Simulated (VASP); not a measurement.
# BaCo3 (Pm-3m) in VASP: a series of runs

BaCo3 is run at these levels: PBE; tasks: single point.

Everything below comes from runs of VASP 6.6.1. Logs are shortened: lines on timing, memory, paths and dates and some standing lists are left out, and cuts for length are marked.

**1. The cell of the first run**

It takes space group Pm-3m (No. 221, cubic). The conventional cell has a = 4.046 Å, b = 4.046 Å, c = 4.046 Å, α = 90.00°, β = 90.00°, γ = 90.00°. Ba (site symmetry m-3m) has 12 Co at 2.86 Å within 3.8 Å. Co (site symmetry 4/mmm) has 4 Ba at 2.86 Å and 8 Co at 2.86 Å within 3.8 Å.

**2. Single point, PBE, collinear spin, ferromagnetic start**

The input, INCAR:

```
SYSTEM = BaCo3
PREC = Accurate
ENCUT = 520
EDIFF = 1E-6
ISMEAR = 0
SIGMA = 0.1
LREAL = .FALSE.
LASPH = .TRUE.
NELM = 150
ALGO = Normal
ISIF = 2
LWAVE = .FALSE.
LCHARG = .FALSE.
ISPIN = 2
MAGMOM = 0 3 3 3
LORBIT = 11
LMAXMIX = 4
GGA = PE
NBANDS = 30
```

The input, KPOINTS:

```
regular mesh
0
G
  4 4 4
  0 0 0
```

The input, POSCAR:

```
BaCo3
1.0
    4.0456559334      0.0000000000      0.0000000000
    0.0000000000      4.0456559334      0.0000000000
    0.0000000000      0.0000000000      4.0456559334
Ba Co
1 3
Direct
    0.0000000000      0.0000000000      0.0000000000
    0.0000000000      0.5000000000      0.5000000000
    0.5000000000      0.0000000000      0.5000000000
    0.5000000000      0.5000000000      0.0000000000
```

Potentials or basis: VASP PAW PBE potentials, release 64 (Ba_sv, Co).

Started as:

```
cat potpaw_PBE.64/Ba_sv/POTCAR potpaw_PBE.64/Co/POTCAR > POTCAR
mpirun -np 1 vasp_std > vasp.out
```

OUTCAR:

```text
SYSTEM = BaCo3
   PREC = Accurate
   ENCUT = 520
   EDIFF = 1E-6
   ISMEAR = 0
   LREAL = .FALSE.
   LASPH = .TRUE.
   NELM = 150
   ISIF = 2
   ISPIN = 2
   LORBIT = 11
   GGA = PE

 ion  position               nearest neighbor table
   1  0.000  0.000  0.000-   2 2.86   3 2.86   4 2.86   2 2.86   3 2.86   2 2.86   4 2.86   2 2.86
                             3 2.86   4 2.86   3 2.86   4 2.86
   2  0.000  0.500  0.500-   1 2.86   3 2.86   4 2.86   1 2.86   4 2.86   1 2.86   3 2.86   1 2.86
                             3 2.86   4 2.86   4 2.86   3 2.86
   3  0.500  0.000  0.500-   1 2.86   2 2.86   4 2.86   1 2.86   4 2.86   2 2.86   4 2.86   4 2.86
                             1 2.86   2 2.86   1 2.86   2 2.86
   4  0.500  0.500  0.000-   1 2.86   2 2.86   3 2.86   2 2.86   3 2.86   1 2.86   3 2.86   3 2.86
                             1 2.86   2 2.86   2 2.86   1 2.86

  LATTYP: Found a simple cubic cell.
 ALAT       =     4.0456559334

  Lattice vectors:

 A1 = (   4.0456559334,   0.0000000000,   0.0000000000)
 A2 = (   0.0000000000,   4.0456559334,   0.0000000000)
 A3 = (   0.0000000000,   0.0000000000,   4.0456559334)

Analysis of symmetry for initial positions (statically):
=====================================================================
 Subroutine PRICEL returns:
 Original cell was already a primitive cell.

 Routine SETGRP: Setting up the symmetry group for a
 simple cubic supercell.

 Subroutine GETGRP returns: Found 48 space group operations
 (whereof 48 operations were pure point group operations)
 out of a pool of 48 trial point group operations.

The static configuration has the point symmetry O_h .

Analysis of symmetry for dynamics (positions and initial velocities):
=====================================================================
 Subroutine PRICEL returns:
 Original cell was already a primitive cell.

 Routine SETGRP: Setting up the symmetry group for a
 simple cubic supercell.

 Subroutine GETGRP returns: Found 48 space group operations
 (whereof 48 operations were pure point group operations)
 out of a pool of 48 trial point group operations.

The dynamic configuration has the point symmetry O_h .

Analysis of structural, dynamic, and magnetic symmetry:
=====================================================================
 Subroutine PRICEL returns:
 Original cell was already a primitive cell.

 Routine SETGRP: Setting up the symmetry group for a
 simple cubic supercell.

 Subroutine GETGRP returns: Found 48 space group operations
 (whereof 48 operations were pure point group operations)
 out of a pool of 48 trial point group operations.

The overall configuration has the point symmetry O_h .

 Subroutine INISYM returns: Found 48 space group operations
 (whereof 48 operations are pure point group operations),
 and found     1 'primitive' translations

----------------------------------------------------------------------------------------

                                     Primitive cell

  volume of cell :      66.2166

  direct lattice vectors                    reciprocal lattice vectors
     4.045655933  0.000000000  0.000000000     0.247178706  0.000000000  0.000000000
     0.000000000  4.045655933  0.000000000     0.000000000  0.247178706  0.000000000
     0.000000000  0.000000000  4.045655933     0.000000000  0.000000000  0.247178706

  length of vectors
     4.045655933  4.045655933  4.045655933     0.247178706  0.247178706  0.247178706

  position of ions in fractional coordinates (direct lattice)
     0.000000000  0.000000000  0.000000000
     0.000000000  0.500000000  0.500000000
     0.500000000  0.000000000  0.500000000
     0.500000000  0.500000000  0.000000000

  ion indices of the primitive-cell ions
   primitive index   ion index
                 1           1
                 2           2
                 3           3
                 4           4

----------------------------------------------------------------------------------------

 KPOINTS: regular mesh

Automatic generation of k-mesh.
 Grid dimensions read from file:
 generate k-points for:    4    4    4

 Generating k-lattice:

  Cartesian coordinates                     Fractional coordinates (reciprocal lattice)
     0.061794677  0.000000000  0.000000000     0.250000000  0.000000000  0.000000000
     0.000000000  0.061794677  0.000000000     0.000000000  0.250000000  0.000000000
     0.000000000  0.000000000  0.061794677     0.000000000  0.000000000  0.250000000

  Length of vectors
     0.061794677  0.061794677  0.061794677

  Shift w.r.t. Gamma in fractional coordinates (k-lattice)
     0.000000000  0.000000000  0.000000000

 Subroutine IBZKPT returns following result:
 ===========================================

 Found     10 irreducible k-points:

 Following reciprocal coordinates:
            Coordinates               Weight
  0.000000  0.000000  0.000000      1.000000
  0.250000  0.000000  0.000000      6.000000
  0.500000  0.000000  0.000000      3.000000
  0.250000  0.250000  0.000000     12.000000
  0.500000  0.250000  0.000000     12.000000
  0.500000  0.500000  0.000000      3.000000
  0.250000  0.250000  0.250000      8.000000
  0.500000  0.250000  0.250000     12.000000
  0.500000  0.500000  0.250000      6.000000
  0.500000  0.500000  0.500000      1.000000
   k-points           NKPTS =     10   k-points in BZ     NKDIM =     10   number of bands    NBANDS=     30
   number of dos      NEDOS =    301   number of ions     NIONS =      4
   total plane-waves  NPLWV =  27000
   dimension x,y,z NGX =    30 NGY =   30 NGZ =   30
   dimension x,y,z NGXF=    60 NGYF=   60 NGZF=   60
   ions per type =               1   3
   NGX,Y,Z   is equivalent  to a cutoff of  12.33, 12.33, 12.33 a.u.
   NGXF,Y,Z  is equivalent  to a cutoff of  24.66, 24.66, 24.66 a.u.
 SYSTEM =  BaCo3
   PREC   = accura    normal or accurate (medium, high low for compatibility)
   ISTART =      0    job   : 0-new  1-cont  2-samecut
   ICHARG =      2    charge: 1-file 2-atom 10-const
   ISPIN  =      2    spin polarized calculation?
   LNONCOLLINEAR =      F non collinear calculations
   LSORBIT =      F    spin-orbit coupling
   LASPH  =      T    aspherical Exc in radial PAW
   ENCUT  =  520.0 eV  38.22 Ry    6.18 a.u.   7.52  7.52  7.52*2*pi/ulx,y,z
   NELM   =    150;   NELMIN=  2; NELMDL= -5     # of ELM steps
   EDIFF  = 0.1E-05   stopping-criterion for ELM
   LREAL  =      F    real-space projection
   EDIFFG = 0.1E-04   stopping-criterion for IOM
   NSW    =      0    number of steps for IOM
   IBRION =     -1    ionic relax: 0-MD 1-quasi-New 2-CG
   NFREE  =      0    steps in history (QN), initial steepest desc. (CG)
   ISIF   =      2    stress and relaxation
   ISYM   =      2    0-nonsym 1-usesym 2-fastsym
   POTIM  = 0.5000    time-step for ionic-motion
   TEBEG  =    0.0;   TEEND  =   0.0 temperature during run
   PSTRESS=    0.0 pullay stress
   NELECT =      37.0000    total number of electrons
   NUPDOWN=      -1.0000    fix difference up-down
   EMIN   =  10.00;   EMAX   =-10.00  energy-range for DOS
   EFERMI =   0.00;   METHOD = LEGACY
   ISMEAR =     0;   SIGMA  =   0.10  broadening in eV -4-tet -1-fermi 0-gaus
   EFERMI_NEDOS =   21; number of points for ismear=-14 and -15
   IALGO  =     38    algorithm
   IMIX   =      4    mixing-type and parameters
     AMIX     =   0.40;   BMIX     =  1.00
     AMIX_MAG =   1.60;   BMIX_MAG =  1.00
  volume/ion in A,a.u.               =      16.55       111.71
  Fermi-wavevector in a.u.,A,eV,Ry     =   1.348403  2.548113 24.737995  1.818191
  Thomas-Fermi vector in A             =   2.476075
   LORBIT       =     11    0 simple, 1 ext, 2 COOP (PROOUT), +10 PAW based schemes
   GGA     = PE    functional components
   LHFCALC =     F    Hartree Fock is set to
   AEXX    =    0.0000 exact exchange contribution
   IVDW    =     0    specifies the selected vdW correction
   LEPSILON=     F    determine dielectric tensor
   LRPA    =     F    only Hartree local field effects (RPA)
 spin polarized calculation
 Gauss-broadening in eV      SIGMA  =   0.10
  energy-cutoff  :      520.00
  volume of cell :       66.22
 maximum number of plane-waves:      1803
   NGX = 15   NGY = 15   NGZ = 15

 number of electron      36.9999986 magnetization       3.5689288

 Free energy of the ion-electron system (eV)
  ---------------------------------------------------
  ext. energy  EPLUGINS =         0.00000000
  ---------------------------------------------------
  free energy    TOTEN  =       -18.49394401 eV

  energy without entropy =      -18.45794053  energy(sigma->0) =      -18.47594227

 E-fermi :   6.6277     XC(G=0): -11.6475

 val. band max:        6.5932895527   @ k =   0.5000   0.2500   0.2500
 cond. band min:       6.6292005734   @ k =   0.5000   0.2500   0.2500
 fundamental gap:      0.0359110207
 Fermi energy:         6.6276643413

 spin component 1

 k-point     1 :       0.0000    0.0000    0.0000
  band No.  band energies     occupation
      1     -20.1027      1.00000
      2      -5.3785      1.00000
      3      -5.3785      1.00000
      4      -5.3785      1.00000
      5       0.9911      1.00000
      6       2.8537      1.00000
[... 319 lines left out ...]
     29      18.8458      0.00000
     30      19.2333      0.00000
 Fermi energy:         6.6276643413

 spin component 2

 k-point     1 :       0.0000    0.0000    0.0000
  band No.  band energies     occupation
      1     -20.1777      1.00000
      2      -5.4867      1.00000
      3      -5.4867      1.00000
      4      -5.4867      1.00000
      5       0.9983      1.00000
      6       3.4494      1.00000
[... 319 lines left out ...]
     29      18.8607      0.00000
     30      19.3686      0.00000

------------------------ aborting loop because EDIFF is reached ----------------------------------------

  FORCE on cell =-STRESS in cart. coord.  units (eV):
  Direction    XX          YY          ZZ          XY          YZ          ZX
  --------------------------------------------------------------------------------------
  -------------------------------------------------------------------------------------
  Total        0.8486948      0.8486948      0.8486948     -0.0000000     -0.0000000      0.0000000
  in kB       20.5350266     20.5350266     20.5350266     -0.0000000     -0.0000000      0.0000000
  external PRESSURE =      20.5350266 kB  Pullay stress =       0.0000000 kB

 VOLUME and BASIS-vectors are now :
 -----------------------------------------------------------------------------
  energy-cutoff  :      520.00
  volume of cell :       66.22
      direct lattice vectors                 reciprocal lattice vectors
     4.045655933  0.000000000  0.000000000     0.247178706  0.000000000  0.000000000
     0.000000000  4.045655933  0.000000000     0.000000000  0.247178706  0.000000000
     0.000000000  0.000000000  4.045655933     0.000000000  0.000000000  0.247178706

 POSITION                                       TOTAL-FORCE (eV/Angst)
 -----------------------------------------------------------------------------------
      0.00000      0.00000      0.00000         0.000000      0.000000      0.000000
      0.00000      2.02283      2.02283         0.000000      0.000000      0.000000
      2.02283      0.00000      2.02283         0.000000      0.000000      0.000000
      2.02283      2.02283      0.00000         0.000000      0.000000      0.000000
 -----------------------------------------------------------------------------------
    total drift:                                0.000000      0.000000     -0.000000

  FREE ENERGIE OF THE ION-ELECTRON SYSTEM (eV)
  ---------------------------------------------------
  free  energy   TOTEN  =       -18.4939440139 eV

  energy  without entropy=      -18.4579405291  energy(sigma->0) =      -18.47594227

 total charge

# of ion       s       p       d       tot
------------------------------------------
    1        2.098   5.429   0.959   8.486
    2        0.402   0.249   7.359   8.009
    3        0.402   0.249   7.359   8.009
    4        0.402   0.249   7.359   8.009
--------------------------------------------------
tot          3.303   6.176  23.035  32.514

 magnetization (x)

# of ion       s       p       d       tot
------------------------------------------
    1       -0.013   0.005  -0.161  -0.168
    2       -0.014  -0.024   1.358   1.320
    3       -0.014  -0.024   1.358   1.320
    4       -0.014  -0.024   1.358   1.320
--------------------------------------------------
tot         -0.055  -0.066   3.915   3.793
```

Run time: 44 s. Hardware: 1 thread of Intel Xeon 8481C, shared host; peak memory 0.2 GiB.

What came out:

- Free energy: -18.4939 eV
- Pressure: 2.1 GPa
- Net moment: 3.57 μB per cell
- Site moments: Ba -0.17; Co +1.32 μB
- Valence electrons inside the program's atomic spheres: Ba 8.49; Co 8.01

Levels at points of the mesh, in eV from the Fermi level:
Spin up:
| k point | band 17 | band 18 | band 19 | band 20 | band 21 | band 22 | band 23 | band 24 |
| --- | --- | --- | --- | --- | --- | --- | --- | --- |
| (0.00, 0.00, 0.00) | -0.80 | -0.62 | -0.62 | -0.62 | 2.59 | 2.59 | 3.78 | 3.78 |
| (0.50, 0.00, 0.00) | -1.15 | -1.02 | -1.02 | -0.73 | -0.62 | 1.99 | 1.99 | 2.35 |
| (0.50, 0.50, 0.00) | -1.33 | -1.21 | -1.08 | -1.04 | -0.41 | 1.91 | 1.91 | 3.23 |
| (0.50, 0.50, 0.50) | -0.76 | -0.76 | -0.76 | -0.57 | 1.28 | 1.28 | 1.28 | 4.25 |
Spin down:
```tsv
k point	band 13	band 14	band 15	band 16	band 17	band 18	band 19	band 20	band 21	band 22
(0.00, 0.00, 0.00)	-0.55	-0.55	0.40	0.40	0.73	0.73	0.73	0.78	3.43	3.43
(0.50, 0.00, 0.00)	-0.68	-0.68	-0.07	-0.06	-0.06	-0.04	0.35	0.50	0.73	2.22
(0.50, 0.50, 0.00)	-0.58	-0.37	-0.37	-0.15	-0.15	-0.15	0.06	0.12	0.12	2.44
(0.50, 0.50, 0.50)	-0.38	-0.37	-0.37	-0.37	-0.37	0.68	0.68	0.68	2.24	2.24
```

Caveat: the k points lie up to 0.39 Å⁻¹ apart; spin-orbit coupling is left out, which moves the levels of the heavy elements.

**3. Single point, PBE, collinear spin, ferromagnetic start**

This run uses another cell than the first one, of 16.60 Å³/atom.

The input, INCAR:

```
PREC = Accurate
ENCUT = 520
EDIFF = 1E-6
ISMEAR = 0
SIGMA = 0.1
LREAL = False
LASPH = True
NELM = 150
ALGO = Fast
ISIF = 2
LWAVE = False
LCHARG = True
ISPIN = 2
MAGMOM = 0 1.46 1.46 1.46
LORBIT = 11
LMAXMIX = 4
GGA = PE
LELF = True
LVHAR = True
NBANDS = 30
```

The input, KPOINTS:

```
Automatic mesh
0
Gamma
  12 12 12
```

The input, POSCAR:

```
BaCo3
1.0
    4.0490181779      0.0000000000      0.0000000000
    0.0000000000      4.0490181779      0.0000000000
    0.0000000000      0.0000000000      4.0490181779
Ba Co
1 3
Direct
    0.0000000000      0.0000000000      0.0000000000
    0.0000000000      0.5000000000      0.5000000000
    0.5000000000      0.0000000000      0.5000000000
    0.5000000000      0.5000000000      0.0000000000
```

Potentials or basis: VASP PAW PBE potentials, release 64 (Ba_sv, Co).

Started as:

```
cat potpaw_PBE.64/Ba_sv/POTCAR potpaw_PBE.64/Co/POTCAR > POTCAR
mpirun -np 1 vasp_std > vasp.out
```

It took 5.8 min on 1 thread of Intel Xeon 8481C, shared host; peak memory 0.37 GiB.

The run converged. Its results:

```
Free energy                                           : -18.5114 eV
Pressure                                              : 3.1 GPa
Net moment                                            : 4.02 μB per cell
Site moments                                          : Ba -0.14; Co +1.44 μB
Valence electrons inside the program's atomic spheres : Ba 8.49; Co 8.00
```

Levels at points of the mesh, in eV from the Fermi level:
Spin up:
| k point | band 18 | band 19 | band 20 | band 21 | band 22 | band 23 |
| --- | --- | --- | --- | --- | --- | --- |
| (0.00, 0.00, 0.00) | -0.71 | -0.71 | -0.71 | 2.54 | 2.54 | 3.77 |
| (0.50, 0.00, 0.00) | -1.07 | -1.07 | -0.80 | -0.71 | 2.00 | 2.00 |
| (0.50, 0.50, 0.00) | -1.29 | -1.13 | -1.08 | -0.38 | 1.88 | 1.88 |
| (0.50, 0.50, 0.50) | -0.86 | -0.86 | -0.57 | 1.23 | 1.23 | 1.23 |
Spin down:
| k point | band 15 | band 16 | band 17 | band 18 | band 19 | band 20 |
| --- | --- | --- | --- | --- | --- | --- |
| (0.00, 0.00, 0.00) | 0.45 | 0.45 | 0.71 | 0.71 | 0.71 | 0.84 |
| (0.50, 0.00, 0.00) | -0.07 | -0.07 | -0.02 | 0.02 | 0.40 | 0.55 |
| (0.50, 0.50, 0.00) | -0.31 | -0.15 | -0.15 | -0.09 | 0.05 | 0.17 |
| (0.50, 0.50, 0.50) | -0.32 | -0.32 | -0.32 | 0.70 | 0.70 | 0.70 |

Caveat: the cell stands under pressure; spin-orbit coupling is left out, which moves the levels of the heavy elements.
